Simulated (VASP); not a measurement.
The system is C.

```
C
1.0
     1.22803    0.70900    3.34701
    -1.22803    0.70900    3.34701
     0.00000   -1.41800    3.34701
C
2
Direct
  0.83600 0.83600 0.83600
  0.16400 0.16400 0.16400
```

| Property | Result |
| --- | --- |
| Program | VASP 6.6.1 |
| Task | relaxation of cell and atoms |
| Functional | LDA |
| Potentials or basis | VASP PAW LDA potentials, release 64 (C) |
| Cutoff | 600 eV |
| k mesh | 21 × 21 × 21 |
| Occupations | fermi-dirac, width 0.1 eV |
| Spin | no spin polarisation |

At the start: pressure -3.8 GPa; volume 8.74 Å³/atom.

How do energy, volume and symmetry change on relaxing?

Over 11 steps the energy falls by 13.3 meV/atom and the volume is 8.51 Å³/atom (-2.7 %); space group R-3m (No. 166, to 0.1 Å) before and after.

The path:
| step | energy change (eV) | largest force (eV/Å) | pressure (GPa) | volume (Å³) |
| --- | --- | --- | --- | --- |
| 1 | 0.0000 | 0.9030 | -3.78 | 17.48 |
| 2 | -0.0031 | 0.5925 | 8.25 | 16.97 |
| 3 | -0.0243 | 0.1278 | 2.38 | 17.22 |
| 4 | -0.0217 | 0.2073 | -4.22 | 17.46 |
| 5 | -0.0260 | 0.0008 | -0.22 | 17.31 |
| 6 | -0.0260 | 0.0018 | -0.16 | 17.31 |
| 7 | -0.0261 | 0.0011 | -0.12 | 17.29 |
| 8 | -0.0263 | 0.0009 | -0.10 | 17.23 |
| 9 | -0.0265 | 0.0051 | -0.01 | 17.12 |
| 10 | -0.0264 | 0.0135 | 0.22 | 16.89 |
| 11 | -0.0265 | 0.0088 | 0.11 | 17.01 |

Final structure:
```
CELL_PARAMETERS angstrom
1.22288 0.70603 3.28438
-1.22288 0.70603 3.28438
0.00000 -1.41206 3.28438
ATOMIC_POSITIONS crystal
C 0.83338 0.83338 0.83338
C 0.16662 0.16662 0.16662
```

The LDA cell relaxation behind this (2 atoms in its input) took 40 min on one MPI rank of virtual AMD Turin. Launch command: `mpirun -np 1 vasp_std > vasp.out`. The host was shared, so the time is rough.
